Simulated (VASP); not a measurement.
# CrB (Cmcm) in VASP: relaxation of cell and atoms with LDA

Aim: the relaxation of cell and atoms of CrB with LDA.

Everything below comes from runs of VASP 6.6.1. Logs are shortened: lines on timing, memory, paths and dates and some standing lists are left out, and cuts for length are marked.

## 1. The cell of the first run

The structure is orthorhombic, space group Cmcm (No. 63). The conventional cell has a = 2.925 Å, b = 7.837 Å, c = 2.914 Å, α = 90.00°, β = 90.00°, γ = 90.00°. Cr (site symmetry m2m) has 7 B at 2.16 to 2.27 Å and 10 Cr at 2.64 to 2.92 Å within 3.0 Å. Within 2.4 Å of B (site symmetry m2m) lie 2 B at 1.77 Å and 7 Cr at 2.16 to 2.27 Å.

## 2. Relaxation of cell and atoms, LDA

INCAR

```
SYSTEM = CrB
PREC = Accurate
ENCUT = 500
EDIFF = 1E-7
ISMEAR = 0
SIGMA = 0.1
LREAL = .False.
LASPH = .True.
NELM = 120
ALGO = Normal
ISIF = 3
LWAVE = .False.
LCHARG = .False.
IBRION = 2
NSW = 70
EDIFFG = -0.005
GGA_COMPAT = .False.
NELMIN = 4
```

KPOINTS

```
regular mesh
0
Gamma
  16 16 14
  0 0 0
```

POSCAR

```
CrB
1.0
    1.4624175006     -3.9183624934      0.0000000000
    1.4624175006      3.9183624934      0.0000000000
    0.0000000000      0.0000000000      2.9141685689
Cr B
2 2
Direct
    0.8547344204      0.1452655796      0.2500000000
    0.1452655796      0.8547344204      0.7500000000
    0.5645764347      0.4354235653      0.2500000000
    0.4354235653      0.5645764347      0.7500000000
```

Potentials or basis: VASP PAW LDA potentials, release 64 (Cr_pv, B).

Command:

```console
$ cat potpaw_LDA.64/Cr_pv/POTCAR potpaw_LDA.64/B/POTCAR > POTCAR
$ mpirun -np 1 vasp_std > vasp.out
```

OUTCAR:

```text
SYSTEM = CrB
   PREC = Accurate
   ENCUT = 500
   EDIFF = 1E-7
   ISMEAR = 0
   LREAL = .False.
   LASPH = .True.
   NELM = 120
   ISIF = 3
   IBRION = 2
   NSW = 70
   EDIFFG = -0.005
   NELMIN = 4

 ion  position               nearest neighbor table
   1  0.855  0.145  0.250-   4 2.16   4 2.16   4 2.16   4 2.16   3 2.20   3 2.20   3 2.27   2 2.64
                             2 2.64   2 2.64   2 2.64   2 2.70   2 2.70
   2  0.145  0.855  0.750-   3 2.16   3 2.16   3 2.16   3 2.16   4 2.20   4 2.20   4 2.27   1 2.64
                             1 2.64   1 2.64   1 2.64   1 2.70   1 2.70
   3  0.565  0.435  0.250-   4 1.77   4 1.77   2 2.16   2 2.16   2 2.16   2 2.16   1 2.20   1 2.20
                             1 2.27
   4  0.435  0.565  0.750-   3 1.77   3 1.77   1 2.16   1 2.16   1 2.16   1 2.16   2 2.20   2 2.20
                             2 2.27

  LATTYP: Found a base centered orthorhombic cell.
 ALAT       =     2.9248350012
 B/A-ratio  =     2.6793733607
 C/A-ratio  =     0.9963531508

  Lattice vectors:

 A1 = (   1.4624175006,  -3.9183624934,   0.0000000000)
 A2 = (   1.4624175006,   3.9183624934,   0.0000000000)
 A3 = (   0.0000000000,   0.0000000000,   2.9141685689)

Analysis of symmetry for initial positions (statically):
=====================================================================
 Subroutine PRICEL returns:
 Original cell was already a primitive cell.

 Routine SETGRP: Setting up the symmetry group for a
 base centered orthorhombic supercell.

 Subroutine GETGRP returns: Found  8 space group operations
 (whereof  4 operations were pure point group operations)
 out of a pool of  8 trial point group operations.

The static configuration has the point symmetry C_2h.
 The point group associated with its full space group is D_2h.

Analysis of symmetry for dynamics (positions and initial velocities):
=====================================================================
 Subroutine PRICEL returns:
 Original cell was already a primitive cell.

 Routine SETGRP: Setting up the symmetry group for a
 base centered orthorhombic supercell.

 Subroutine GETGRP returns: Found  8 space group operations
 (whereof  4 operations were pure point group operations)
 out of a pool of  8 trial point group operations.

The dynamic configuration has the point symmetry C_2h.
 The point group associated with its full space group is D_2h.

 Subroutine INISYM returns: Found  8 space group operations
 (whereof  4 operations are pure point group operations),
 and found     1 'primitive' translations

----------------------------------------------------------------------------------------

                                     Primitive cell

  volume of cell :      33.3980

  direct lattice vectors                    reciprocal lattice vectors
     1.462417501 -3.918362493  0.000000000     0.341899628 -0.127604325  0.000000000
     1.462417501  3.918362493  0.000000000     0.341899628  0.127604325  0.000000000
     0.000000000  0.000000000  2.914168569     0.000000000  0.000000000  0.343151049

  length of vectors
     4.182371286  4.182371286  2.914168569     0.364935912  0.364935912  0.343151049

  position of ions in fractional coordinates (direct lattice)
     0.854734420  0.145265580  0.250000000
     0.145265580  0.854734420  0.750000000
     0.564576435  0.435423565  0.250000000
     0.435423565  0.564576435  0.750000000

  ion indices of the primitive-cell ions
   primitive index   ion index
                 1           1
                 2           2
                 3           3
                 4           4

----------------------------------------------------------------------------------------

 KPOINTS: regular mesh

Automatic generation of k-mesh.
 Grid dimensions read from file:
 generate k-points for:   16   16   14

 Generating k-lattice:

  Cartesian coordinates                     Fractional coordinates (reciprocal lattice)
     0.021368727 -0.007975270  0.000000000     0.062500000  0.000000000  0.000000000
     0.021368727  0.007975270  0.000000000     0.000000000  0.062500000  0.000000000
     0.000000000  0.000000000  0.024510789     0.000000000  0.000000000  0.071428571

  Length of vectors
     0.022808494  0.022808494  0.024510789

  Shift w.r.t. Gamma in fractional coordinates (k-lattice)
     0.000000000  0.000000000  0.000000000

 Subroutine IBZKPT returns following result:
 ===========================================

 Found    584 irreducible k-points:

 Following reciprocal coordinates:
            Coordinates               Weight
  0.000000  0.000000  0.000000      1.000000
  0.062500  0.000000  0.000000      4.000000
  0.125000  0.000000  0.000000      4.000000
  0.187500  0.000000  0.000000      4.000000
  0.250000  0.000000  0.000000      4.000000
  0.312500  0.000000  0.000000      4.000000
[... 16 lines left out ...]
 -0.125000  0.062500  0.000000      4.000000
 -0.062500  0.062500  0.000000      2.000000
 [... further k-points ...]
   k-points           NKPTS =    584   k-points in BZ     NKDIM =    584   number of bands    NBANDS=     19
   number of dos      NEDOS =    301   number of ions     NIONS =      4
   total plane-waves  NPLWV =  24576
   dimension x,y,z NGX =    32 NGY =   32 NGZ =   24
   dimension x,y,z NGXF=    64 NGYF=   64 NGZF=   48
   ions per type =               2   2
   NGX,Y,Z   is equivalent  to a cutoff of  12.72, 12.72, 13.69 a.u.
   NGXF,Y,Z  is equivalent  to a cutoff of  25.44, 25.44, 27.38 a.u.
 SYSTEM =  CrB
   PREC   = accura    normal or accurate (medium, high low for compatibility)
   ISTART =      0    job   : 0-new  1-cont  2-samecut
   ICHARG =      2    charge: 1-file 2-atom 10-const
   ISPIN  =      1    spin polarized calculation?
   LNONCOLLINEAR =      F non collinear calculations
   LSORBIT =      F    spin-orbit coupling
   LASPH  =      T    aspherical Exc in radial PAW
   ENCUT  =  500.0 eV  36.75 Ry    6.06 a.u.   7.63  7.63  5.31*2*pi/ulx,y,z
   NELM   =    120;   NELMIN=  4; NELMDL= -5     # of ELM steps
   EDIFF  = 0.1E-06   stopping-criterion for ELM
   LREAL  =      F    real-space projection
   EDIFFG = -.5E-02   stopping-criterion for IOM
   NSW    =     70    number of steps for IOM
   IBRION =      2    ionic relax: 0-MD 1-quasi-New 2-CG
   NFREE  =      1    steps in history (QN), initial steepest desc. (CG)
   ISIF   =      3    stress and relaxation
   ISYM   =      2    0-nonsym 1-usesym 2-fastsym
   POTIM  = 0.5000    time-step for ionic-motion
   TEBEG  =    0.0;   TEEND  =   0.0 temperature during run
   PSTRESS=    0.0 pullay stress
   NELECT =      30.0000    total number of electrons
   NUPDOWN=      -1.0000    fix difference up-down
   EMIN   =  10.00;   EMAX   =-10.00  energy-range for DOS
   EFERMI =   0.00;   METHOD = LEGACY
   ISMEAR =     0;   SIGMA  =   0.10  broadening in eV -4-tet -1-fermi 0-gaus
   EFERMI_NEDOS =   21; number of points for ismear=-14 and -15
   IALGO  =     38    algorithm
   IMIX   =      4    mixing-type and parameters
     AMIX     =   0.40;   BMIX     =  1.00
     AMIX_MAG =   1.60;   BMIX_MAG =  1.00
  volume/ion in A,a.u.               =       8.35        56.35
  Fermi-wavevector in a.u.,A,eV,Ry     =   1.579580  2.984974 33.947540  2.495074
  Thomas-Fermi vector in A             =   2.679938
   LORBIT       =      0    0 simple, 1 ext, 2 COOP (PROOUT), +10 PAW based schemes
   GGA     = CA    functional components
   LHFCALC =     F    Hartree Fock is set to
   AEXX    =    0.0000 exact exchange contribution
   IVDW    =     0    specifies the selected vdW correction
   LEPSILON=     F    determine dielectric tensor
   LRPA    =     F    only Hartree local field effects (RPA)
 conjugate gradient relaxation of ions
 non-spin polarized calculation
 Gauss-broadening in eV      SIGMA  =   0.10
  energy-cutoff  :      500.00
  volume of cell :       33.40
 maximum number of plane-waves:       865
   NGX = 15   NGY = 15   NGZ = 11

--------------------------------------- Ionic step        1  -------------------------------------------

 number of electron      29.9999993 magnetization

 Free energy of the ion-electron system (eV)
  ---------------------------------------------------
  ext. energy  EPLUGINS =         0.00000000
  ---------------------------------------------------
  free energy    TOTEN  =       -38.42612888 eV

  energy without entropy =      -38.41246107  energy(sigma->0) =      -38.41929498

------------------------ aborting loop because EDIFF is reached ----------------------------------------

  FORCE on cell =-STRESS in cart. coord.  units (eV):
  Direction    XX          YY          ZZ          XY          YZ          ZX
  --------------------------------------------------------------------------------------
  -------------------------------------------------------------------------------------
  Total       -3.1930121     -3.1007200     -3.0455231      0.0000000     -0.0000000      0.0000000
  in kB     -153.1759211   -148.7484617   -146.1005445      0.0000000     -0.0000000      0.0000000
  external PRESSURE =    -149.3416424 kB  Pullay stress =       0.0000000 kB
[... 95 lines left out ...]
  FREE ENERGIE OF THE ION-ELECTRON SYSTEM (eV)
  ---------------------------------------------------
  free  energy   TOTEN  =       -38.5013397104 eV

  energy  without entropy=      -38.4886091867  energy(sigma->0) =      -38.49497445

[... ionic steps 4 to 7 ...]

--------------------------------------- Ionic step        8  -------------------------------------------

 number of electron      29.9999998 magnetization

------------------------ aborting loop because EDIFF is reached ----------------------------------------

  FORCE on cell =-STRESS in cart. coord.  units (eV):
  Direction    XX          YY          ZZ          XY          YZ          ZX
  --------------------------------------------------------------------------------------
  -------------------------------------------------------------------------------------
  Total       -0.0185421     -0.0153102     -0.0122222      0.0000000      0.0000000      0.0000000
  in kB       -0.9335207     -0.7708088     -0.6153386      0.0000000      0.0000000      0.0000000
  external PRESSURE =      -0.7732227 kB  Pullay stress =       0.0000000 kB
[... 61 lines left out ...]
  energy  without entropy=      -38.4900680682  energy(sigma->0) =      -38.49639535

--------------------------------------- Ionic step       10  -------------------------------------------

 number of electron      29.9999997 magnetization

 Free energy of the ion-electron system (eV)
  ---------------------------------------------------
  ext. energy  EPLUGINS =         0.00000000
  ---------------------------------------------------
  free energy    TOTEN  =       -38.50272363 eV

  energy without entropy =      -38.49006531  energy(sigma->0) =      -38.49639447

 E-fermi :  11.5827     XC(G=0): -14.1371

 val. band max:       11.5822111340   @ k =  -0.3125   0.3125   0.0000
 cond. band min:      11.5849752908   @ k =   0.5000   0.3750   0.3571
 fundamental gap:      0.0027641568
 Fermi energy:        11.5827203425

 k-point     1 :       0.0000    0.0000    0.0000
  band No.  band energies     occupation
      1     -31.6639      2.00000
      2     -31.4513      2.00000
      3     -31.4364      2.00000
      4     -31.2869      2.00000
      5     -31.1823      2.00000
      6     -31.1618      2.00000
[... 11 lines left out ...]
     18      12.2813      0.00000
     19      12.7621      0.00000
[... 489 lines left out ...]
      3     -31.4385      2.00000
      4     -31.2848      2.00000
      5     -31.1844      2.00000
      6     -31.1669      2.00000
[... 11 lines left out ...]
     18      12.2426      0.00000
     19      12.8372      0.00000

 [... further k-points ...]

------------------------ aborting loop because EDIFF is reached ----------------------------------------

  FORCE on cell =-STRESS in cart. coord.  units (eV):
  Direction    XX          YY          ZZ          XY          YZ          ZX
  --------------------------------------------------------------------------------------
  -------------------------------------------------------------------------------------
  Total        0.0072491      0.0027186      0.0050044      0.0000000     -0.0000000      0.0000000
  in kB        0.3650670      0.1369097      0.2520226      0.0000000     -0.0000000      0.0000000
  external PRESSURE =       0.2513331 kB  Pullay stress =       0.0000000 kB
[... 19 lines left out ...]
  FREE ENERGIE OF THE ION-ELECTRON SYSTEM (eV)
  ---------------------------------------------------
  free  energy   TOTEN  =       -38.5027236309 eV

  energy  without entropy=      -38.4900653128  energy(sigma->0) =      -38.49639447

 reached required accuracy - stopping structural energy minimisation
```

Run time: 24 min. Hardware: 1 thread of Intel Xeon Platinum 8175M at 2.50GHz (Skylake/Cascade Lake), shared host; peak memory 0.43 GiB.

What came out:

```yaml
Free_energy: -38.5027 eV
Relaxed_volume: 7.95 Å³/atom
Relaxed_cell: a = 4.119 Å, b = 4.119 Å, c = 2.872 Å, α = 90.00°, β = 90.00°, γ = 139.23°
Space_group_after_relaxing_to_0.1_Å: Cmcm (No. 63)
Energy_gained_by_relaxing: 19.1 meV/atom
Ionic_steps: 10
Pressure_after_relaxing: 0.0 GPa
Largest_force_after_relaxing: 0.004 eV/Å
Band_gap_on_the_k_mesh: zero (bands 15 and 16 overlap by 2.23 eV)
```

Forces on the atoms (eV/Å):
```
Cr   0.000  0.004  0.000
Cr   0.000 -0.004  0.000
B    0.000  0.003  0.000
B    0.000 -0.003  0.000
```

The path:
```csv
step,energy change (eV),largest force (eV/Å),pressure (GPa),volume (Å³)
1,0.0000,0.0621,-14.93,33.40
2,0.0881,0.4857,26.59,29.78
3,-0.0752,0.1351,-0.32,31.87
4,-0.0752,0.1393,-0.01,31.84
5,-0.0765,0.0253,0.07,31.81
6,-0.0765,0.0101,0.06,31.81
7,-0.0766,0.0075,-0.07,31.82
8,-0.0766,0.0074,-0.08,31.82
9,-0.0766,0.0041,0.09,31.81
10,-0.0766,0.0041,0.03,31.81
```

Final structure:
```xyz
4
Lattice="1.4348 -3.8607 0.0000 1.4348 3.8607 0.0000 0.0000 0.0000 2.8716" Properties=species:S:1:pos:R:3 pbc="T T T"
Cr    1.4348   -2.7350    0.7179
Cr    1.4348    2.7350    2.1537
B     1.4348   -0.5015    0.7179
B     1.4348    0.5015    2.1537
```

Levels at points of the mesh, in eV from the Fermi level:
```tsv
k point	band 12	band 13	band 14	band 15	band 16	band 17	band 18	band 19
(0.00, 0.00, 0.00)	-3.39	-1.95	-0.81	-0.29	-0.13	0.43	0.70	1.18
(0.50, 0.00, 0.00)	-3.18	-2.24	-1.66	-0.39	-0.15	0.83	0.93	1.19
(0.50, 0.50, 0.00)	-3.21	-2.29	-0.64	-0.32	0.45	0.84	0.95	1.55
(0.00, 0.00, 0.50)	-3.62	-2.91	-2.91	0.94	0.94	1.14	1.14	2.34
(0.50, 0.00, 0.50)	-4.34	-2.49	-2.49	1.02	1.02	1.15	1.15	3.42
(0.50, 0.50, 0.50)	-2.63	-2.18	-2.18	-0.68	-0.68	0.35	0.35	1.40
```

Caveat: the run has no spin polarisation. LDA usually gives volumes a few per cent too small.
